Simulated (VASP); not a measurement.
Runs of VASP 6.6.1 on La2O3. The structure is that of space group P-3m1 (No. 164), or close to it. The cells are those of the table. 

| cell | gap on the mesh (eV) | pressure (GPa) | largest force (eV/Å) |
| --- | --- | --- | --- |
| a = 3.990, b = 3.990, c = 6.112 Å, angles 90.0, 90.0, 120.0°, 5 atoms | 3.71 | -7.1 | 0.29 |
| a = 3.931, b = 3.931, c = 6.112 Å, angles 90.0, 90.0, 120.0°, 5 atoms | 3.78 | -3.3 | 0.10 |
| a = 3.813, b = 3.813, c = 6.112 Å, angles 90.0, 90.0, 120.0°, 5 atoms | (b) | 6.5 | 0.32 |
| a = 3.872, b = 3.872, c = 6.112 Å, angles 90.0, 90.0, 120.0°, 5 atoms | 3.83 | 1.2 | 0.10 |
| a = 4.049, b = 4.049, c = 6.112 Å, angles 90.0, 90.0, 120.0°, 5 atoms | (a) | -10.4 | 0.47 |

Alike in all rows: task single point; level PBEsol; potentials or basis VASP PAW PBE potentials, release 64 (La, O); no spin polarisation; k mesh 6 × 6 × 4; cutoff (eV) 600; smearing gaussian 0.02 eV.

Q: Estimate the missing entries.

A: (a) 3.64; (b) 3.79.

Caveats: the PAW data sets were made with another functional, which shifts forces and pressure a little; spin-orbit coupling is left out, which moves the levels of the heavy elements; the cell stands under tension (at least some runs); the stress differs along the axes, from 3 to 8 GPa (at least some runs).

A k mesh can miss the band edges, and the runs leave out spin-orbit coupling on La.

Timing: 5 timed runs behind this (PBEsol single point; inputs of 5 atoms) took 46 to 56 s of wall time each (median 50 s), on one MPI rank of AMD EPYC 9R45 (Zen 5). Launch command: `mpirun -np 1 vasp_std > vasp.out`. The hosts were shared with other jobs.
